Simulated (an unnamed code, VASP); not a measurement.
## Al3GaAs4: VASP beside the unnamed code

The input POSCAR:

```
Al3GaAs4
1.0
    4.0162184120      0.0000000000      0.0000000000
    0.0000000000      4.0140646671      5.6712097466
    0.0000000000     -4.0140646671      5.6712097466
Al Ga As
3 1 4
Direct
    0.0000000000      0.0002139898      0.0002139898
    0.5000000000      0.0006861530      0.4993492797
    0.5000000000      0.4993492797      0.0006861530
    0.0000000000      0.4999047583      0.4999047583
    0.5000000000      0.1248600883      0.1248600883
    0.0000000000      0.1243613167      0.6251682731
    0.0000000000      0.6251682731      0.1243613167
    0.5000000000      0.6254561411      0.6254561411
```

Contents of INCAR.step1:

```
SYSTEM = Al3GaAs4
PREC     = Accurate       ! precision mode
ENCUT    = 520            ! plane-wave cutoff, eV
EDIFF    = 1E-5           ! SCF threshold, eV
ISMEAR   = 0              ! smearing method
SIGMA    = 0.01           ! smearing width, eV
LREAL    = .FALSE.        ! projectors in reciprocal space
LASPH    = .TRUE.         ! aspherical terms in the spheres
NELM     = 80             ! most SCF steps
ALGO     = Normal         ! electronic algorithm
ISIF     = 2              ! what is computed and relaxed
LWAVE    = .TRUE.         ! write WAVECAR
LCHARG   = .FALSE.        ! write CHGCAR
GGA      = PE             ! functional
NBANDS   = 31             ! bands
```

The input INCAR.step2:

```
SYSTEM = Al3GaAs4
PREC     = Accurate       ! precision mode
ENCUT    = 520            ! plane-wave cutoff, eV
EDIFF    = 1E-7           ! SCF threshold, eV
ISMEAR   = 0              ! smearing method
SIGMA    = 0.01           ! smearing width, eV
LREAL    = .FALSE.        ! projectors in reciprocal space
LASPH    = .TRUE.         ! aspherical terms in the spheres
NELM     = 80             ! most SCF steps
ALGO     = Normal         ! electronic algorithm
ISIF     = 2              ! what is computed and relaxed
LWAVE    = .FALSE.        ! write WAVECAR
LCHARG   = .FALSE.        ! write CHGCAR
GGA      = PE             ! functional
LHFCALC  = .TRUE.         ! exact exchange
AEXX     = 0.25           ! exact-exchange fraction
PRECFOCK = Fast         
ISTART   = 1            
NBANDS   = 31             ! bands
```

KPOINTS

```
regular mesh
0
G
  4 2 2
  0 0 0
```

Input for the unnamed code:

```yaml
crystal:
  lattice:
    - [4.016218412, 0.0, 0.0]
    - [0.0, 4.0140646671, 5.6712097466]
    - [0.0, -4.0140646671, 5.6712097466]
  atoms:
    - { symbol: Al, position: [0.0, 0.0002139898, 0.0002139898] }
    - { symbol: Al, position: [0.5, 0.000686153, 0.4993492797] }
    - { symbol: Al, position: [0.5, 0.4993492797, 0.000686153] }
    - { symbol: Ga, position: [0.0, 0.4999047583, 0.4999047583] }
    - { symbol: As, position: [0.5, 0.1248600883, 0.1248600883] }
    - { symbol: As, position: [0.0, 0.1243613167, 0.6251682731] }
    - { symbol: As, position: [0.0, 0.6251682731, 0.1243613167] }
    - { symbol: As, position: [0.5, 0.6254561411, 0.6254561411] }
kpoints:
  mp_grid: { grid: [4, 2, 2] }
  band_path:
    path:
      - [0.0, 0.0, 0.0]
      - [0.0, 0.5, 0.5]
      - [0.0, 0.6247558878, 0.3752441122]
      - [0.0, 0.3752441122, -0.3752441122]
      - [0.5, 0.0, 0.0]
      - [0.5, 0.3752441122, -0.3752441122]
      - [0.5, 0.6247558878, 0.3752441122]
      - [0.5, 0.5, 0.5]
      - [0.0, 0.5, 0.0]
    npoints: 1
hamiltonian:
  xc: pbe0
scf:
  occupations: { method: fixed }
  n_extra_bands: 6
output:
  forces: true
  stress: true
  eigenvalues: true
  write_density: true
  write_potential: true
  elf: true
  volumetric_format: npy
```

Alike in both runs: task single point; functional PBE0; k mesh 4 × 2 × 2; no spin polarisation.

```csv
,VASP,unnamed code
version,VASP 6.6.1,unnamed code
potentials or method,"VASP PAW PBE potentials, release 64 (Al, Ga_d, As)","plane waves, PAW"
plane-wave cutoff (eV),520,420
occupations,"gaussian, width 0.01 eV",fixed
valence electrons in the cell,42,82
```

```tsv
	VASP	unnamed code	unnamed code less VASP
gap on the k mesh at the Fermi level (eV)	2.67	2.62	-0.047
pressure (GPa)	-0.1	0.2	+0.26
traceless stress, the component that is largest in VASP (GPa)	-0.45	-0.46	-0.011
rms of the force components (eV/Å)	0.020	0.019	-0.0012
```

Atom by atom the forces differ by 0.003 eV/Å (rms over components). VASP's potentials hold 42 valence electrons a cell and the unnamed code's 82, so a difference there can come from the potentials and not from the codes. The unnamed code's warnings: stress exchange threshold loose, stress scf threshold loose.

The k mesh is coarse, so the values compare programs but aren't converged.

Run times:

- unnamed code: 124 s of wall time on 4 threads of an Intel Xeon Platinum 8488C (Sapphire Rapids), started by `dft run input.yaml --threads 4 --pin off --max-ram 6451MiB --backend cpu --events-out ev --progress --plain --runs-dir out`.

Each time is that of a single run on a shared host, so it is rough. A run may also have computed things that aren't shown. The unnamed code was a development build. These times show the scale of the cost.
